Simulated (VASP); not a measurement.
# Hf2ZrC3 (Amm2) in VASP: single point with PBE

Aim: the single point of Hf2ZrC3 with PBE.

Everything below comes from runs of VASP 6.6.1. Logs are shortened: lines on timing, memory, paths and dates and some standing lists are left out, and cuts for length are marked.

## 1. The cell of the first run

The structure is orthorhombic, space group Amm2 (No. 38). The conventional cell has a = 5.476 Å, b = 5.372 Å, c = 5.478 Å, α = 90.00°, β = 90.00°, γ = 90.00°. Zr (site symmetry mm2) has 12 C at 2.38 to 3.39 Å and 8 Hf at 3.22 to 3.49 Å within 3.5 Å. Within 3.3 Å of Hf (site symmetry m) lie 6 C at 2.37 to 3.13 Å and 4 Hf at 2.67 to 2.74 Å and 2 Zr at 3.22 Å. C (site symmetry mm2) has 2 C at 1.47 Å within 2.0 Å. C (site symmetry m) has 1 C at 1.47 Å within 2.0 Å.

The cell was generated, and may not be a known phase.

## 2. Single point, PBE

Contents of INCAR:

```
PREC = Accurate
ENCUT = 600
EDIFF = 1E-6
ISMEAR = 0
SIGMA = 0.2
LREAL = False
LASPH = True
NELM = 120
ALGO = Normal
ISIF = 2
LWAVE = False
LCHARG = True
GGA = PE
LELF = True
LVHAR = True
NBANDS = 31
GGA_COMPAT = False
```

Contents of KPOINTS:

```
regular mesh
0
Gamma
  3 4 4
```

Contents of POSCAR:

```
Hf2ZrC3
1.0
    5.4758212928      0.0000000000      0.0000000000
    0.0000000000      2.6859377593      2.7390689080
    0.0000000000     -2.6859377593      2.7390689080
Zr Hf C
1 2 3
Direct
    0.0000000000      0.3767847389      0.3767847389
    0.5000000000      0.4319150436     -0.0643770162
    0.5000000000     -0.0643770162      0.4319150436
    0.0000000000      0.8115537326      0.8115537326
    0.2278805243      0.9529994955      0.9529994955
    0.7721194757      0.9529994955      0.9529994955
```

Potentials or basis: VASP PAW PBE potentials, release 64 (Zr_sv, Hf_pv, C).

Run with:

```
$ cat potpaw_PBE.64/Zr_sv/POTCAR potpaw_PBE.64/Hf_pv/POTCAR potpaw_PBE.64/C/POTCAR > POTCAR
$ mpirun -np 1 vasp_std > vasp.out
```

OUTCAR:

```text
PREC = Accurate
   ENCUT = 600
   EDIFF = 1E-6
   ISMEAR = 0
   LREAL = False
   LASPH = True
   NELM = 120
   ISIF = 2
   GGA = PE

 ion  position               nearest neighbor table
   1  0.000  0.377  0.377-   4 2.38   5 2.64   6 2.64   4 2.71   4 2.71   3 3.22   2 3.22   2 3.22
                             3 3.22   3 3.49   2 3.49   2 3.49   3 3.49
   2  0.500  0.432  0.936-   5 2.37   6 2.37   5 2.50   6 2.50   3 2.67   3 2.71   3 2.74   3 2.74
                             1 3.22   1 3.22   1 3.49   1 3.49
   3  0.500  0.936  0.432-   5 2.37   6 2.37   5 2.50   6 2.50   2 2.67   2 2.71   2 2.74   2 2.74
                             1 3.22   1 3.22   1 3.49   1 3.49
   4  0.000  0.812  0.812-   5 1.47   6 1.47   1 2.38   1 2.71   1 2.71
   5  0.228  0.953  0.953-   4 1.47   3 2.37   2 2.37   3 2.50   2 2.50   1 2.64
   6  0.772  0.953  0.953-   4 1.47   3 2.37   2 2.37   3 2.50   2 2.50   1 2.64

  LATTYP: Found a base centered orthorhombic cell.
 ALAT       =     5.3718755186
 B/A-ratio  =     1.0197812286
 C/A-ratio  =     1.0193499968

  Lattice vectors:

 A1 = (   0.0000000000,   2.6859377593,  -2.7390689080)
 A2 = (   0.0000000000,   2.6859377593,   2.7390689080)
 A3 = (   5.4758212928,   0.0000000000,   0.0000000000)

Analysis of symmetry for initial positions (statically):
=====================================================================
 Subroutine PRICEL returns:
 Original cell was already a primitive cell.

 Routine SETGRP: Setting up the symmetry group for a
 base centered orthorhombic supercell.

 Subroutine GETGRP returns: Found  4 space group operations
 (whereof  4 operations were pure point group operations)
 out of a pool of  8 trial point group operations.

The static configuration has the point symmetry C_2v.

Analysis of symmetry for dynamics (positions and initial velocities):
=====================================================================
 Subroutine PRICEL returns:
 Original cell was already a primitive cell.

 Routine SETGRP: Setting up the symmetry group for a
 base centered orthorhombic supercell.

 Subroutine GETGRP returns: Found  4 space group operations
 (whereof  4 operations were pure point group operations)
 out of a pool of  8 trial point group operations.

The dynamic configuration has the point symmetry C_2v.

 Subroutine INISYM returns: Found  4 space group operations
 (whereof  4 operations are pure point group operations),
 and found     1 'primitive' translations

----------------------------------------------------------------------------------------

                                     Primitive cell

  volume of cell :      80.5709

  direct lattice vectors                    reciprocal lattice vectors
     5.475821293  0.000000000  0.000000000     0.182621007  0.000000000  0.000000000
     0.000000000  2.685937759  2.739068908     0.000000000  0.186154723  0.182543783
     0.000000000 -2.685937759  2.739068908     0.000000000 -0.186154723  0.182543783

  length of vectors
     5.475821293  3.836242971  3.836242971     0.182621007  0.260721717  0.260721717

  position of ions in fractional coordinates (direct lattice)
     0.000000000  0.376784739  0.376784739
     0.500000000  0.431915044  0.935622984
     0.500000000  0.935622984  0.431915044
     0.000000000  0.811553733  0.811553733
     0.227880524  0.952999496  0.952999496
     0.772119476  0.952999496  0.952999496

  ion indices of the primitive-cell ions
   primitive index   ion index
                 1           1
                 2           2
                 3           3
                 4           4
                 5           5
                 6           6

----------------------------------------------------------------------------------------

 KPOINTS: regular mesh

Automatic generation of k-mesh.
 Grid dimensions read from file:
 generate k-points for:    3    4    4

 Generating k-lattice:

  Cartesian coordinates                     Fractional coordinates (reciprocal lattice)
     0.060873669  0.000000000  0.000000000     0.333333333  0.000000000  0.000000000
     0.000000000  0.046538681  0.045635946     0.000000000  0.250000000 -0.000000000
     0.000000000 -0.046538681  0.045635946     0.000000000 -0.000000000  0.250000000

  Length of vectors
     0.060873669  0.065180429  0.065180429

  Shift w.r.t. Gamma in fractional coordinates (k-lattice)
     0.000000000  0.000000000  0.000000000

 Subroutine IBZKPT returns following result:
 ===========================================

 Found     14 irreducible k-points:

 Following reciprocal coordinates:
            Coordinates               Weight
  0.000000  0.000000  0.000000      1.000000
  0.333333  0.000000  0.000000      2.000000
  0.000000  0.250000 -0.000000      4.000000
  0.333333  0.250000 -0.000000      8.000000
  0.000000  0.500000 -0.000000      2.000000
  0.333333  0.500000 -0.000000      4.000000
  0.000000  0.250000  0.250000      2.000000
  0.333333  0.250000  0.250000      4.000000
  0.000000  0.500000  0.250000      4.000000
  0.333333  0.500000  0.250000      8.000000
  0.000000 -0.250000  0.250000      2.000000
  0.333333 -0.250000  0.250000      4.000000
  0.000000  0.500000  0.500000      1.000000
  0.333333  0.500000  0.500000      2.000000
   k-points           NKPTS =     14   k-points in BZ     NKDIM =     14   number of bands    NBANDS=     31
   number of dos      NEDOS =    301   number of ions     NIONS =      6
   total plane-waves  NPLWV =  49152
   dimension x,y,z NGX =    48 NGY =   32 NGZ =   32
   dimension x,y,z NGXF=    96 NGYF=   64 NGZF=   64
   ions per type =               1   2   3
   NGX,Y,Z   is equivalent  to a cutoff of  14.57, 13.87, 13.87 a.u.
   NGXF,Y,Z  is equivalent  to a cutoff of  29.15, 27.73, 27.73 a.u.
 SYSTEM =  unknown system
   PREC   = accura    normal or accurate (medium, high low for compatibility)
   ISTART =      0    job   : 0-new  1-cont  2-samecut
   ICHARG =      2    charge: 1-file 2-atom 10-const
   ISPIN  =      1    spin polarized calculation?
   LNONCOLLINEAR =      F non collinear calculations
   LSORBIT =      F    spin-orbit coupling
   LASPH  =      T    aspherical Exc in radial PAW
   ENCUT  =  600.0 eV  44.10 Ry    6.64 a.u.  10.94  7.66  7.66*2*pi/ulx,y,z
   NELM   =    120;   NELMIN=  2; NELMDL= -5     # of ELM steps
   EDIFF  = 0.1E-05   stopping-criterion for ELM
   LREAL  =      F    real-space projection
   EDIFFG = 0.1E-04   stopping-criterion for IOM
   NSW    =      0    number of steps for IOM
   IBRION =     -1    ionic relax: 0-MD 1-quasi-New 2-CG
   NFREE  =      0    steps in history (QN), initial steepest desc. (CG)
   ISIF   =      2    stress and relaxation
   ISYM   =      2    0-nonsym 1-usesym 2-fastsym
   POTIM  = 0.5000    time-step for ionic-motion
   TEBEG  =    0.0;   TEEND  =   0.0 temperature during run
   PSTRESS=    0.0 pullay stress
   NELECT =      44.0000    total number of electrons
   NUPDOWN=      -1.0000    fix difference up-down
   EMIN   =  10.00;   EMAX   =-10.00  energy-range for DOS
   EFERMI =   0.00;   METHOD = LEGACY
   ISMEAR =     0;   SIGMA  =   0.20  broadening in eV -4-tet -1-fermi 0-gaus
   EFERMI_NEDOS =   21; number of points for ismear=-14 and -15
   IALGO  =     38    algorithm
   IMIX   =      4    mixing-type and parameters
     AMIX     =   0.40;   BMIX     =  1.00
     AMIX_MAG =   1.60;   BMIX_MAG =  1.00
  volume/ion in A,a.u.               =      13.43        90.62
  Fermi-wavevector in a.u.,A,eV,Ry     =   1.338134  2.528707 24.362634  1.790603
  Thomas-Fermi vector in A             =   2.466628
   LORBIT       =      0    0 simple, 1 ext, 2 COOP (PROOUT), +10 PAW based schemes
   GGA     = PE    functional components
   LHFCALC =     F    Hartree Fock is set to
   AEXX    =    0.0000 exact exchange contribution
   IVDW    =     0    specifies the selected vdW correction
   LEPSILON=     F    determine dielectric tensor
   LRPA    =     F    only Hartree local field effects (RPA)
 non-spin polarized calculation
 Gauss-broadening in eV      SIGMA  =   0.20
  energy-cutoff  :      600.00
  volume of cell :       80.57
 maximum number of plane-waves:      2708
 NGX is ok and might be reduce to    48

 number of electron      43.9999999 magnetization

 Free energy of the ion-electron system (eV)
  ---------------------------------------------------
  ext. energy  EPLUGINS =         0.00000000
  ---------------------------------------------------
  free energy    TOTEN  =       -54.61701096 eV

  energy without entropy =      -54.54629233  energy(sigma->0) =      -54.58165165

 E-fermi :   7.6223     XC(G=0): -11.9019

 val. band max:        7.5991208700   @ k =   0.0000   0.0000   0.0000
 cond. band min:       7.6731002139   @ k =   0.0000   0.5000  -0.0000
 fundamental gap:      0.0739793438
 Fermi energy:         7.6222568903

 k-point     1 :       0.0000    0.0000    0.0000
  band No.  band energies     occupation
      1     -41.9859      2.00000
      2     -23.4637      2.00000
      3     -23.2907      2.00000
      4     -23.0019      2.00000
      5     -22.5112      2.00000
      6     -21.9806      2.00000
[... 23 lines left out ...]
     30      11.7005      0.00000
     31      11.9490      0.00000

 k-point     2 :       0.3333    0.0000    0.0000
  band No.  band energies     occupation
      1     -41.9860      2.00000
      2     -23.4637      2.00000
      3     -23.2898      2.00000
      4     -22.9855      2.00000
      5     -22.5128      2.00000
      6     -21.9808      2.00000
[... 23 lines left out ...]
     30      11.0543      0.00000
     31      12.4230      0.00000

 k-point     3 :       0.0000    0.2500   -0.0000
  band No.  band energies     occupation
      1     -41.9834      2.00000
      2     -23.2722      2.00000
      3     -23.1322      2.00000
      4     -22.9264      2.00000
      5     -22.5778      2.00000
      6     -22.2139      2.00000
[... 363 lines left out ...]
     30      11.0902      0.00000
     31      11.1982      0.00000

 k-point    14 :       0.3333    0.5000    0.5000
  band No.  band energies     occupation
      1     -41.9762      2.00000
      2     -23.7711      2.00000
      3     -23.5469      2.00000
      4     -22.7559      2.00000
      5     -22.7155      2.00000
      6     -21.8128      2.00000
[... 23 lines left out ...]
     30      12.1429      0.00000
     31      12.2155      0.00000

------------------------ aborting loop because EDIFF is reached ----------------------------------------

  FORCE on cell =-STRESS in cart. coord.  units (eV):
  Direction    XX          YY          ZZ          XY          YZ          ZX
  --------------------------------------------------------------------------------------
  -------------------------------------------------------------------------------------
  Total       -0.3015178     -0.2268817     -0.3211087      0.0000000      0.0000000      0.0000000
  in kB       -5.9957755     -4.5116132     -6.3853475      0.0000000      0.0000000      0.0000000
  external PRESSURE =      -5.6309121 kB  Pullay stress =       0.0000000 kB

 VOLUME and BASIS-vectors are now :
 -----------------------------------------------------------------------------
  energy-cutoff  :      600.00
  volume of cell :       80.57
      direct lattice vectors                 reciprocal lattice vectors
     5.475821293  0.000000000  0.000000000     0.182621007  0.000000000  0.000000000
     0.000000000  2.685937759  2.739068908     0.000000000  0.186154723  0.182543783
     0.000000000 -2.685937759  2.739068908     0.000000000 -0.186154723  0.182543783

 POSITION                                       TOTAL-FORCE (eV/Angst)
 -----------------------------------------------------------------------------------
      0.00000      0.00000      2.06408         0.000000      0.000000     -0.046019
      2.73791     -1.35293      3.74578         0.000000     -0.029444      0.011166
      2.73791      1.35293      3.74578         0.000000      0.029444      0.011166
      0.00000      0.00000      4.44580         0.000000      0.000000     -0.031104
      1.24783      0.00000      5.22066         0.077176      0.000000      0.027395
      4.22799      0.00000      5.22066        -0.077176      0.000000      0.027395
 -----------------------------------------------------------------------------------
    total drift:                                0.000000     -0.000000      0.000243

  FREE ENERGIE OF THE ION-ELECTRON SYSTEM (eV)
  ---------------------------------------------------
  free  energy   TOTEN  =       -54.6170109567 eV

  energy  without entropy=      -54.5462923338  energy(sigma->0) =      -54.58165165
```

It took 98 s on 1 thread of Intel Xeon 8481C, shared host; peak memory 0.23 GiB.

Results:

* Free energy: -54.6170 eV
* Pressure: -0.6 GPa
* Largest force: 0.082 eV/Å
* Band gap on the k mesh: zero (bands 22 and 23 overlap by 0.39 eV)

Forces in eV/Å, atoms in the order of the input:
```
Zr   0.000  0.000 -0.046
Hf   0.000 -0.029  0.011
Hf   0.000  0.029  0.011
C    0.000  0.000 -0.031
C    0.077  0.000  0.027
C   -0.077  0.000  0.027
```

Stress tensor (GPa, compression positive):
```
-0.60  0.00  0.00
 0.00 -0.45  0.00
 0.00  0.00 -0.64
```

Caveat: the k points lie up to 0.41 Å⁻¹ apart; spin-orbit coupling is left out, which moves the levels of the heavy elements.

The gap in the log of VASP goes by the Fermi energy; the results here count the filled bands.